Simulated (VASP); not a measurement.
# FeCo (Pm-3m) in VASP: further runs

The runs below take FeCo through relaxation of cell and atoms, single point, with r2SCAN.

All numbers are computed with VASP 6.6.1; they aren't measurements. Logs are shortened: lines on timing, memory, paths and dates and some standing lists are left out, and cuts for length are marked.

## Step 1: The cell of the first run

Symmetry: Pm-3m, No. 221, cubic system. The conventional cell has a = 2.857 Å, b = 2.857 Å, c = 2.857 Å, α = 90.00°, β = 90.00°, γ = 90.00°. Within 3.3 Å of Fe (site symmetry m-3m) lie 8 Co at 2.47 Å and 6 Fe at 2.86 Å. Co (site symmetry m-3m) has 8 Fe at 2.47 Å and 6 Co at 2.86 Å within 3.3 Å.

## Step 2: Relaxation of cell and atoms, r2SCAN, collinear spin, ferromagnetic start

The input, POSCAR:

```
FeCo
1.0
    2.8570000000      0.0000000000      0.0000000000
    0.0000000000      2.8570000000      0.0000000000
    0.0000000000      0.0000000000      2.8570000000
Fe Co
1 1
Direct
    0.5000000000      0.5000000000      0.5000000000
    0.0000000000      0.0000000000      0.0000000000
```

The input, INCAR.step1:

```
PREC = Accurate
ENCUT = 660
ISMEAR = 0
SIGMA = 0.1
LREAL = F
LASPH = T
NELM = 200
ISPIN = 2
MAGMOM = 3.43 2.16
LMAXMIX = 4
GGA = PE
ALGO = Normal
EDIFF = 1E-5
LWAVE = T
LCHARG = F
GGA_COMPAT = F
IBRION = 2
ISIF = 3
EDIFFG = -0.005
NELMIN = 4
NSW = 100
```

The input, INCAR.step2:

```
PREC = Accurate
ENCUT = 660
EDIFF = 1E-7
ISMEAR = 0
SIGMA = 0.1
LREAL = F
LASPH = T
NELM = 200
ALGO = Normal
ISIF = 3
LWAVE = F
LCHARG = F
ISPIN = 2
MAGMOM = 3.43 2.16
LORBIT = 11
LMAXMIX = 4
METAGGA = R2SCAN
LMIXTAU = T
IBRION = 2
NSW = 100
EDIFFG = -0.005
ISTART = 1
GGA_COMPAT = F
NELMIN = 4
```

The input, KPOINTS:

```
Automatic mesh
0
Gamma
  14 14 14
```

Potentials or basis: VASP PAW PBE potentials, release 64 (Fe, Co).

On the command line:

```sh
> cat potpaw_PBE.64/Fe/POTCAR potpaw_PBE.64/Co/POTCAR > POTCAR
> cp INCAR.step1 INCAR
> mpirun -np 1 vasp_std > vasp.out
> cp INCAR.step2 INCAR
> mpirun -np 1 vasp_std > vasp.out
```

OUTCAR:

```text
PREC = Accurate
   ENCUT = 660
   EDIFF = 1E-7
   ISMEAR = 0
   LREAL = F
   LASPH = T
   NELM = 200
   ISIF = 3
   ISPIN = 2
   LORBIT = 11
   METAGGA = R2SCAN
   IBRION = 2
   NSW = 100
   EDIFFG = -0.005
   ISTART = 1
   NELMIN = 4

 ion  position               nearest neighbor table
   1  0.500  0.500  0.500-   2 2.47   2 2.47   2 2.47   2 2.47   2 2.47   2 2.47   2 2.47   2 2.47

   2  0.000  0.000  0.000-   1 2.47   1 2.47   1 2.47   1 2.47   1 2.47   1 2.47   1 2.47   1 2.47

  LATTYP: Found a simple cubic cell.
 ALAT       =     2.8570000000

  Lattice vectors:

 A1 = (   2.8570000000,   0.0000000000,   0.0000000000)
 A2 = (   0.0000000000,   2.8570000000,   0.0000000000)
 A3 = (   0.0000000000,   0.0000000000,   2.8570000000)

Analysis of symmetry for initial positions (statically):
=====================================================================
 Subroutine PRICEL returns:
 Original cell was already a primitive cell.

 Routine SETGRP: Setting up the symmetry group for a
 simple cubic supercell.

 Subroutine GETGRP returns: Found 48 space group operations
 (whereof 48 operations were pure point group operations)
 out of a pool of 48 trial point group operations.

The static configuration has the point symmetry O_h .

Analysis of symmetry for dynamics (positions and initial velocities):
=====================================================================
 Subroutine PRICEL returns:
 Original cell was already a primitive cell.

 Routine SETGRP: Setting up the symmetry group for a
 simple cubic supercell.

 Subroutine GETGRP returns: Found 48 space group operations
 (whereof 48 operations were pure point group operations)
 out of a pool of 48 trial point group operations.

The dynamic configuration has the point symmetry O_h .

Analysis of structural, dynamic, and magnetic symmetry:
=====================================================================
 Subroutine PRICEL returns:
 Original cell was already a primitive cell.

 Routine SETGRP: Setting up the symmetry group for a
 simple cubic supercell.

 Subroutine GETGRP returns: Found 48 space group operations
 (whereof 48 operations were pure point group operations)
 out of a pool of 48 trial point group operations.

The overall configuration has the point symmetry O_h .

 Subroutine INISYM returns: Found 48 space group operations
 (whereof 48 operations are pure point group operations),
 and found     1 'primitive' translations

----------------------------------------------------------------------------------------

                                     Primitive cell

  volume of cell :      23.3201

  direct lattice vectors                    reciprocal lattice vectors
     2.857000000  0.000000000  0.000000000     0.350017501  0.000000000  0.000000000
     0.000000000  2.857000000  0.000000000     0.000000000  0.350017501  0.000000000
     0.000000000  0.000000000  2.857000000     0.000000000  0.000000000  0.350017501

  length of vectors
     2.857000000  2.857000000  2.857000000     0.350017501  0.350017501  0.350017501

  position of ions in fractional coordinates (direct lattice)
     0.500000000  0.500000000  0.500000000
     0.000000000  0.000000000  0.000000000

  ion indices of the primitive-cell ions
   primitive index   ion index
                 1           1
                 2           2

----------------------------------------------------------------------------------------

 KPOINTS: Automatic mesh

Automatic generation of k-mesh.
 Grid dimensions read from file:
 generate k-points for:   14   14   14

 Generating k-lattice:

  Cartesian coordinates                     Fractional coordinates (reciprocal lattice)
     0.025001250  0.000000000  0.000000000     0.071428571  0.000000000  0.000000000
     0.000000000  0.025001250  0.000000000     0.000000000  0.071428571  0.000000000
     0.000000000  0.000000000  0.025001250     0.000000000  0.000000000  0.071428571

  Length of vectors
     0.025001250  0.025001250  0.025001250

  Shift w.r.t. Gamma in fractional coordinates (k-lattice)
     0.000000000  0.000000000  0.000000000

 Subroutine IBZKPT returns following result:
 ===========================================

 Found    120 irreducible k-points:

 Following reciprocal coordinates:
            Coordinates               Weight
  0.000000  0.000000  0.000000      1.000000
  0.071429  0.000000  0.000000      6.000000
  0.142857  0.000000  0.000000      6.000000
  0.214286  0.000000  0.000000      6.000000
  0.285714  0.000000  0.000000      6.000000
  0.357143  0.000000  0.000000      6.000000
[... 16 lines left out ...]
  0.285714  0.214286  0.000000     24.000000
  0.357143  0.214286  0.000000     24.000000
 [... further k-points ...]
   k-points           NKPTS =    120   k-points in BZ     NKDIM =    120   number of bands    NBANDS=     15
   number of dos      NEDOS =    301   number of ions     NIONS =      2
   total plane-waves  NPLWV =  13824
   dimension x,y,z NGX =    24 NGY =   24 NGZ =   24
   dimension x,y,z NGXF=    48 NGYF=   48 NGZF=   48
   ions per type =               1   1
   NGX,Y,Z   is equivalent  to a cutoff of  13.97, 13.97, 13.97 a.u.
   NGXF,Y,Z  is equivalent  to a cutoff of  27.93, 27.93, 27.93 a.u.
 SYSTEM =  unknown system
   PREC   = accura    normal or accurate (medium, high low for compatibility)
   ISTART =      1    job   : 0-new  1-cont  2-samecut
   ICHARG =      0    charge: 1-file 2-atom 10-const
   ISPIN  =      2    spin polarized calculation?
   LNONCOLLINEAR =      F non collinear calculations
   LSORBIT =      F    spin-orbit coupling
   LASPH  =      T    aspherical Exc in radial PAW
   ENCUT  =  660.0 eV  48.51 Ry    6.96 a.u.   5.98  5.98  5.98*2*pi/ulx,y,z
   NELM   =    200;   NELMIN=  4; NELMDL=  0     # of ELM steps
   EDIFF  = 0.1E-06   stopping-criterion for ELM
   LREAL  =      F    real-space projection
   EDIFFG = -.5E-02   stopping-criterion for IOM
   NSW    =    100    number of steps for IOM
   IBRION =      2    ionic relax: 0-MD 1-quasi-New 2-CG
   NFREE  =      1    steps in history (QN), initial steepest desc. (CG)
   ISIF   =      3    stress and relaxation
   ISYM   =      2    0-nonsym 1-usesym 2-fastsym
   POTIM  = 0.5000    time-step for ionic-motion
   TEBEG  =    0.0;   TEEND  =   0.0 temperature during run
   PSTRESS=    0.0 pullay stress
   NELECT =      17.0000    total number of electrons
   NUPDOWN=      -1.0000    fix difference up-down
   EMIN   =  10.00;   EMAX   =-10.00  energy-range for DOS
   EFERMI =   0.00;   METHOD = LEGACY
   ISMEAR =     0;   SIGMA  =   0.10  broadening in eV -4-tet -1-fermi 0-gaus
   EFERMI_NEDOS =   21; number of points for ismear=-14 and -15
   IALGO  =     38    algorithm
   IMIX   =      4    mixing-type and parameters
     AMIX     =   0.40;   BMIX     =  1.00
     AMIX_MAG =   1.60;   BMIX_MAG =  1.00
  volume/ion in A,a.u.               =      11.66        78.69
  Fermi-wavevector in a.u.,A,eV,Ry     =   1.473378  2.784281 29.536115  2.170843
  Thomas-Fermi vector in A             =   2.588279
   LORBIT       =     11    0 simple, 1 ext, 2 COOP (PROOUT), +10 PAW based schemes
   METAGGA = R2SCAN    functional components
   LHFCALC =     F    Hartree Fock is set to
   AEXX    =    0.0000 exact exchange contribution
   IVDW    =     0    specifies the selected vdW correction
   LEPSILON=     F    determine dielectric tensor
   LRPA    =     F    only Hartree local field effects (RPA)
 conjugate gradient relaxation of ions
 spin polarized calculation
 Gauss-broadening in eV      SIGMA  =   0.10
  energy-cutoff  :      660.00
  volume of cell :       23.32
 maximum number of plane-waves:       919
 NGX is ok and might be reduce to    24

--------------------------------------- Ionic step        1  -------------------------------------------

 number of electron      16.9999996 magnetization       4.8255134

 Free energy of the ion-electron system (eV)
  ---------------------------------------------------
  ext. energy  EPLUGINS =         0.00000000
  ---------------------------------------------------
  free energy    TOTEN  =       -28.01752422 eV

  energy without entropy =      -28.01421221  energy(sigma->0) =      -28.01586822

------------------------ aborting loop because EDIFF is reached ----------------------------------------

  FORCE on cell =-STRESS in cart. coord.  units (eV):
  Direction    XX          YY          ZZ          XY          YZ          ZX
  --------------------------------------------------------------------------------------
  -------------------------------------------------------------------------------------
  Total       -0.6066700     -0.6066700     -0.6066700     -0.0000000      0.0000000     -0.0000000
  in kB      -41.6804504    -41.6804504    -41.6804504     -0.0000000      0.0000000     -0.0000000
  external PRESSURE =     -41.6804504 kB  Pullay stress =       0.0000000 kB

 VOLUME and BASIS-vectors are now :
 -----------------------------------------------------------------------------
  energy-cutoff  :      660.00
  volume of cell :       23.32
      direct lattice vectors                 reciprocal lattice vectors
     2.857000000  0.000000000  0.000000000     0.350017501  0.000000000  0.000000000
     0.000000000  2.857000000  0.000000000     0.000000000  0.350017501  0.000000000
     0.000000000  0.000000000  2.857000000     0.000000000  0.000000000  0.350017501
[... 37 lines left out ...]
 POSITION                                       TOTAL-FORCE (eV/Angst)
 -----------------------------------------------------------------------------------
      1.40760      1.40760      1.40760        -0.000000      0.000000      0.000000
      0.00000      0.00000      0.00000         0.000000     -0.000000      0.000000
 -----------------------------------------------------------------------------------
    total drift:                                0.000000      0.000000     -0.000000

  FREE ENERGIE OF THE ION-ELECTRON SYSTEM (eV)
  ---------------------------------------------------
  free  energy   TOTEN  =       -28.0170905238 eV

  energy  without entropy=      -28.0140855287  energy(sigma->0) =      -28.01558803

--------------------------------------- Ionic step        3  -------------------------------------------

 number of electron      17.0000002 magnetization       4.7998859

 Free energy of the ion-electron system (eV)
  ---------------------------------------------------
  ext. energy  EPLUGINS =         0.00000000
  ---------------------------------------------------
  free energy    TOTEN  =       -28.02429164 eV

  energy without entropy =      -28.02107479  energy(sigma->0) =      -28.02268321

 E-fermi :   8.3539     XC(G=0): -14.2819

 val. band max:        8.3299351850   @ k =   0.3571   0.0000   0.0000
 cond. band min:       8.3576173952   @ k =   0.4286   0.0714   0.0000
 fundamental gap:      0.0276822101
 Fermi energy:         8.3539085903

 spin component 1

 k-point     1 :       0.0000    0.0000    0.0000
  band No.  band energies     occupation
      1      -1.2179      1.00000
      2       2.0107      1.00000
      3       2.0107      1.00000
      4       4.3337      1.00000
      5       4.3337      1.00000
      6       4.3337      1.00000
      7       5.3528      1.00000
      8       5.3528      1.00000
      9       6.6159      1.00000
     10       6.6159      1.00000
     11       6.6159      1.00000
     12      17.6219      0.00000
     13      17.6219      0.00000
     14      17.6219      0.00000
     15      23.0542      0.00000
[... 397 lines left out ...]
 k-point    24 :       0.3571    0.2143    0.0000
  band No.  band energies     occupation
      1       1.6520      1.00000
      2       2.6641      1.00000
      3       3.4065      1.00000
      4       3.8379      1.00000
      5       4.2779      1.00000
      6       4.3984      1.00000
      7       5.0563      1.00000
      8       5.3685      1.00000
      9       5.6883      1.00000
     10       5.8127      1.00000
     11       6.6043      1.00000
     12      10.1442      0.00000
     13      16.5739      0.00000
     14      21.8402      0.00000
     15      22.7062      0.00000

 [... further k-points ...]

 spin component 2

 k-point     1 :       0.0000    0.0000    0.0000
  band No.  band energies     occupation
      1      -1.7112      1.00000
      2       4.8020      1.00000
      3       4.8023      1.00000
      4       7.0500      1.00000
      5       7.0502      1.00000
      6       7.0502      1.00000
      7       9.7625      0.00000
      8       9.7626      0.00000
      9      10.0357      0.00000
     10      10.0357      0.00000
     11      10.0357      0.00000
     12      17.8737      0.00000
     13      17.8739      0.00000
     14      17.8739      0.00000
     15      24.4362      0.00000
[... 436 lines left out ...]
 POSITION                                       TOTAL-FORCE (eV/Angst)
 -----------------------------------------------------------------------------------
      1.41808      1.41808      1.41808        -0.000000      0.000000      0.000000
      0.00000      0.00000      0.00000         0.000000     -0.000000      0.000000
 -----------------------------------------------------------------------------------
    total drift:                                0.000000      0.000000     -0.000000

  FREE ENERGIE OF THE ION-ELECTRON SYSTEM (eV)
  ---------------------------------------------------
  free  energy   TOTEN  =       -28.0242916371 eV

  energy  without entropy=      -28.0210747888  energy(sigma->0) =      -28.02268321

 reached required accuracy - stopping structural energy minimisation

 total charge

# of ion       s       p       d       tot
------------------------------------------
    1        0.488   0.580   6.087   7.155
    2        0.508   0.564   7.218   8.290
--------------------------------------------------
tot          0.996   1.144  13.305  15.445

 magnetization (x)

# of ion       s       p       d       tot
------------------------------------------
    1        0.014  -0.071   3.090   3.033
    2       -0.008  -0.086   1.970   1.875
--------------------------------------------------
tot          0.005  -0.157   5.059   4.908
```

Wall time 17 min (1 thread of AMD EPYC 7R13 (Zen 3), shared host); peak memory 0.21 GiB.

What came out:

| Item | Value |
| --- | --- |
| Free energy | -28.0243 eV |
| Relaxed volume | 11.41 Å³/atom |
| Relaxed cell | a = 2.836 Å, b = 2.836 Å, c = 2.836 Å, α = 90.00°, β = 90.00°, γ = 90.00° |
| Space group after relaxing (to 0.1 Å) | Pm-3m (No. 221) |
| Energy gained by relaxing | 3.4 meV/atom |
| Ionic steps | 3 |
| Pressure after relaxing | 0.0 GPa |
| Net moment | 4.80 μB per cell |
| Site moments | Fe +3.03; Co +1.88 μB |
| Valence electrons inside the program's atomic spheres | Fe 7.16; Co 8.29 |

Step by step:
```tsv
step	energy change (eV)	largest force (eV/Å)	pressure (GPa)	volume (Å³)
1	0.0000	0.0000	-4.17	23.32
2	0.0004	0.0000	4.73	22.31
3	-0.0068	0.0000	0.01	22.81
```

Final structure:
```xyz
2
Lattice="2.8362 0.0000 0.0000 0.0000 2.8362 0.0000 0.0000 0.0000 2.8362" Properties=species:S:1:pos:R:3 pbc="T T T"
Fe    1.4181    1.4181    1.4181
Co    0.0000    0.0000    0.0000
```

Caveat: the PAW data sets were made with another functional, which shifts forces and pressure a little.

## Step 3: Single point, r2SCAN, collinear spin, ferromagnetic start (10.75 Å³/atom)

This run uses another cell than the first one, of 10.75 Å³/atom.

The input, POSCAR:

```
FeCo
1.0
    2.7803385829      0.0000000000      0.0000000000
    0.0000000000      2.7803385829      0.0000000000
    0.0000000000      0.0000000000      2.7803385829
Fe Co
1 1
Direct
    0.5000000000      0.5000000000      0.5000000000
    0.0000000000      0.0000000000      0.0000000000
```

The input, INCAR.step1:

```
SYSTEM = FeCo
ALGO     = Normal         ! electronic algorithm
EDIFF    = 1E-5           ! SCF threshold, eV
ENCUT    = 660            ! plane-wave cutoff, eV
GGA      = PE             ! functional
GGA_COMPAT= .FALSE.      
ISMEAR   = 0              ! smearing method
ISPIN    = 2              ! spin polarisation
LASPH    = .TRUE.         ! aspherical terms in the spheres
LCHARG   = .FALSE.        ! write CHGCAR
LMAXMIX  = 4              ! l up to which the mixer works
LREAL    = .FALSE.        ! projectors in reciprocal space
LWAVE    = .TRUE.         ! write WAVECAR
MAGMOM   = 3.41 2.16      ! initial moments
NBANDS   = 20             ! bands
NELM     = 200            ! most SCF steps
PREC     = Accurate       ! precision mode
SIGMA    = 0.1            ! smearing width, eV
```

The input, INCAR.step2:

```
SYSTEM = FeCo
ALGO     = Normal         ! electronic algorithm
EDIFF    = 1E-6           ! SCF threshold, eV
ENCUT    = 660            ! plane-wave cutoff, eV
GGA_COMPAT= .FALSE.      
ISIF     = 2              ! what is computed and relaxed
ISMEAR   = 0              ! smearing method
ISPIN    = 2              ! spin polarisation
ISTART   = 1            
LASPH    = .TRUE.         ! aspherical terms in the spheres
LCHARG   = .FALSE.        ! write CHGCAR
LMAXMIX  = 4              ! l up to which the mixer works
LMIXTAU  = .TRUE.       
LORBIT   = 11             ! projections on sites
LREAL    = .FALSE.        ! projectors in reciprocal space
LWAVE    = .FALSE.        ! write WAVECAR
MAGMOM   = 3.41 2.16      ! initial moments
METAGGA  = R2SCAN         ! meta-GGA
NBANDS   = 20             ! bands
NELM     = 200            ! most SCF steps
PREC     = Accurate       ! precision mode
SIGMA    = 0.1            ! smearing width, eV
```

The input, KPOINTS:

```
k-points
0
G
  14 14 14
  0 0 0
```

Potentials or basis: VASP PAW PBE potentials, release 64 (Fe, Co).

On the command line:

```sh
> cat potpaw_PBE.64/Fe/POTCAR potpaw_PBE.64/Co/POTCAR > POTCAR
> cp INCAR.step1 INCAR
> mpirun -np 1 vasp_std > vasp.out
> cp INCAR.step2 INCAR
> mpirun -np 1 vasp_std > vasp.out
```

Wall time 5.5 min (1 thread of Intel Xeon Platinum 8259CL at 2.50GHz (Skylake/Cascade Lake), shared host); peak memory 0.25 GiB.

The run converged. Its results:

```yaml
Free_energy: -27.9694 eV
Pressure: 13.7 GPa
Net_moment: 4.73 μB per cell
Site_moments: Fe +2.96; Co +1.85 μB
Valence_electrons_inside_the_program's_atomic_spheres: Fe 7.29; Co 8.41
```

Levels at points of the mesh, in eV from the Fermi level:
Spin up:
```csv
k point,band 9,band 10,band 11,band 12,band 13,band 14
"(0.00, 0.00, 0.00)",-1.63,-1.63,-1.63,9.70,9.70,9.70
"(0.50, 0.00, 0.00)",-3.11,-2.67,-1.45,-1.26,17.06,17.06
"(0.50, 0.50, 0.00)",-1.37,-1.37,-0.38,-0.38,6.37,6.64
"(0.50, 0.50, 0.50)",-2.74,-2.74,7.99,7.99,7.99,8.00
```
Spin down:
| k point | band 3 | band 4 | band 5 | band 6 | band 7 | band 8 | band 9 | band 10 |
| --- | --- | --- | --- | --- | --- | --- | --- | --- |
| (0.00, 0.00, 0.00) | -3.97 | -1.43 | -1.43 | -1.43 | 1.38 | 1.38 | 1.78 | 1.78 |
| (0.50, 0.00, 0.00) | -1.56 | -1.51 | -1.51 | -1.21 | -0.61 | -0.28 | -0.28 | 0.90 |
| (0.50, 0.50, 0.00) | -2.76 | -2.76 | -0.78 | -0.78 | 1.07 | 1.08 | 1.31 | 2.00 |
| (0.50, 0.50, 0.50) | -3.33 | -2.75 | -2.75 | -2.75 | 1.36 | 1.36 | 2.08 | 2.08 |

Caveat: the cell stands under pressure; the PAW data sets were made with another functional, which shifts forces and pressure a little.

[end of part 1 of 2]
